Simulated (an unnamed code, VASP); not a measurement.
**Te2Mo: VASP beside the unnamed code**

```
Mo Te
1.0
     3.56136    0.00000    0.00000
    -1.78068    3.08423    0.00000
     0.00000    0.00000   31.53418
Mo Te
1 2
Direct
  0.33333 0.66667 0.28540
  0.66667 0.33333 0.34214
  0.66667 0.33333 0.22867
```

Alike in both runs: task single point; functional PBE; k mesh 12 × 12 × 1; occupations fermi-dirac, width 0.02 eV; no spin polarisation.

```csv
,VASP,unnamed code
version,VASP 6.6.1,unnamed code
potentials or method,"VASP PAW PBE potentials, release 64 (Mo_sv, Te)","plane waves, PAW"
plane-wave cutoff (eV),520,420
valence electrons in the cell,26,46
```

|  | VASP | unnamed code | unnamed code less VASP |
| --- | --- | --- | --- |
| gap on the k mesh at the Fermi level (eV) | 1.05 | 1.05 | +0.001 |
| rms of the force components (eV/Å) | 0.113 | 0.106 | -0.0067 |

Atom by atom the forces differ by 0.007 eV/Å (rms over components). The functional is the same, so the differences come from potentials, cutoffs and numerics. VASP's potentials hold 26 valence electrons a cell and the unnamed code's 46, so a difference there can come from the potentials and not from the codes.

Spin-orbit coupling is off throughout.
